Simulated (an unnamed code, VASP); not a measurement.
# Two plane-wave programs on Mg2I

The input INCAR:

```
ALGO = Normal ; EDIFF = 1E-7
EDIFFG = -0.04 ; ENCUT = 600
GGA = PE ; IBRION = 2
ISIF = 3 ; ISMEAR = 0
LASPH = T ; LCHARG = F
LREAL = F ; LWAVE = F
NELM = 80 ; NSW = 90
PREC = Accurate ; SIGMA = 0.1
```

File KPOINTS:

```
k-points
0
Gamma
  4 4 4
```

POSCAR

```
Mg2I
1.0
    6.2347044521      0.0000000000      0.0000000000
    0.0000000000      6.4245432094      0.0000000000
    0.0000000000      0.0000000000      4.1964356889
Mg I
4 2
Direct
    0.2250000000      0.8250000000      0.5000000000
    0.7250000000      0.6750000000      0.0000000000
    0.7750000000      0.1750000000      0.5000000000
    0.2750000000      0.3250000000      0.0000000000
    0.5000000000      0.5000000000      0.5000000000
    0.0000000000      0.0000000000      0.0000000000
```

Input for the unnamed code:

```yaml
crystal:
  lattice:
    - [6.2347044521, 0.0, 0.0]
    - [0.0, 6.4245432094, 0.0]
    - [0.0, 0.0, 4.1964356889]
  atoms:
    - { symbol: Mg, position: [0.225, 0.825, 0.5] }
    - { symbol: Mg, position: [0.725, 0.675, 0.0] }
    - { symbol: Mg, position: [0.775, 0.175, 0.5] }
    - { symbol: Mg, position: [0.275, 0.325, 0.0] }
    - { symbol: I, position: [0.5, 0.5, 0.5] }
    - { symbol: I, position: [0.0, 0.0, 0.0] }
basis:
  ecutwfc: 420
kpoints:
  mp_grid: { grid: [4, 4, 4] }
hamiltonian:
  xc: pbe
scf:
  occupations: { method: gaussian, width: 0.1 }
  lower_state_search: "off"
output:
  forces: true
  stress: true
  eigenvalues: true
relax:
  adjacent_minimum: "off"
  f_tol: 0.04
  max_steps: 70
  cell: { stress_tol: 0.4 }
```

Alike in both runs: task relaxation of cell and atoms; functional PBE; k mesh 4 × 4 × 4; occupations gaussian, width 0.1 eV; no spin polarisation.

|  | VASP | unnamed code |
| --- | --- | --- |
| version | VASP 6.6.1 | unnamed code |
| potentials or method | VASP PAW PBE potentials, release 64 (Mg, I), cutoff 600 eV | scalar-relativistic, plane waves, PAW |
| valence electrons in the cell | 22 | 74 |

VASP gave:

| Item | Value |
| --- | --- |
| gap on the k mesh at the Fermi level, each at its own relaxed structure (eV) | none |
| relaxed volume (Å³/atom) | 34.47 |
| relaxed length of the cell vector where the two differ most in proportion (Å) | 3.822 |

Task: Which values does the unnamed code return?

Result: gap on the k mesh at the Fermi level, each at its own relaxed structure (eV): none; relaxed volume (Å³/atom): 35.00; relaxed length of the cell vector where the two differ most in proportion (Å): 3.865.

A gap of «none» marks a metal or a gap that the smearing closes. VASP's potentials hold 22 valence electrons a cell and the unnamed code's 74, so a difference there can come from the potentials and not from the codes.

The k mesh is coarse, so the values compare programs but aren't converged. Spin-orbit coupling is off throughout. Noted on VASP's run: the volume moved by over 15 %.

How long it took:

- unnamed code: 193 s of wall time on 1 thread of an Arm Neoverse V2, started by `dft run input.yaml --threads 1 --pin off --max-ram 2560MiB --backend cpu --events-out ev --progress --plain --runs-dir out`.

Each time is that of a single run on a host shared with other jobs, which can slow it. The unnamed code's time covers its whole relaxation, of 14 steps. The unnamed code was a development build.
